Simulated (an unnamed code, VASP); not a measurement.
## Two plane-wave programs on SnO

```xyz
4
Lattice="4.8020 0.0000 0.0000 0.0000 4.8020 0.0000 0.0000 0.0000 30.0000" Properties=species:S:1:pos:R:3 pbc="T T T"
Sn    0.0000    0.0000   15.0000
Sn    2.4010    2.4010   15.0000
O     0.0000    2.4010   15.3795
O     2.4010    0.0000   14.6205
```

Alike in both runs: task single point; functional PBE; dispersion D3(BJ); k mesh 8 × 8 × 1; occupations gaussian, width 0.01 eV; no spin polarisation.

|  | VASP | unnamed code |
| --- | --- | --- |
| version | VASP 6.6.1 | unnamed code |
| potentials or method | VASP PAW PBE potentials, release 64 (Sn_d, O) | scalar-relativistic, plane waves, PAW |
| plane-wave cutoff (eV) | 520 | 420 |
| valence electrons in the cell | 40 | 40 |

|  | VASP | unnamed code | unnamed code less VASP |
| --- | --- | --- | --- |
| gap on the k mesh at the Fermi level (eV) | 0.20 | 0.21 | +0.006 |
| least direct gap on the mesh (eV) | 0.49 | 0.50 | +0.006 |
| rms of the force components (eV/Å) | 0.060 | 0.064 | +0.0033 |

Atom by atom the forces differ by 0.003 eV/Å (rms over components).

How long it took:

- unnamed code: 21 s of wall time on 1 thread of an Arm Neoverse V2, started by `dft run input.yaml --threads 1 --pin off --max-ram 3072MiB --backend cpu --events-out ev --progress --plain --runs-dir out`.

Each run was timed once on a shared host, so it is rough. A time includes anything else that the run computed. The unnamed code was a development build. These times show the scale of the cost.
